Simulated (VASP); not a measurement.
ZrS: single point with PBEsol

ZrS:

```
Zr S
1.0
     0.00000    2.58341    2.58341
     2.58341    0.00000    2.58341
     2.58341    2.58341    0.00000
Zr S
1 1
Direct
  0.00000 0.00000 0.00000
  0.50000 0.50000 0.50000
```

- Program: VASP 6.6.1
- Task: single point
- Functional: PBEsol
- Potentials or basis: VASP PAW PBE potentials, release 64 (Zr_sv, S)
- Cutoff: 500 eV
- k mesh: 13 × 13 × 13
- Occupations: fermi-dirac, width 0.1 eV
- Spin: no spin polarisation

```
Pressure               : 0.2 GPa
Band gap on the k mesh : zero (bands 9 and 10 overlap by 2.88 eV)
```

Levels at points of the mesh, in eV from the Fermi level:
```tsv
k point	band 6	band 7	band 8	band 9	band 10	band 11	band 12	band 13
(0.00, 0.00, 0.00)	-3.50	-3.50	-3.50	-1.45	-1.45	-1.45	-0.73	-0.73
```

Run time: 44 s on 1 thread of Intel Xeon 8481C, with other jobs on the host, peak memory 0.18 GiB.

Caveat: the PAW data sets were made with another functional, which shifts forces and pressure a little.
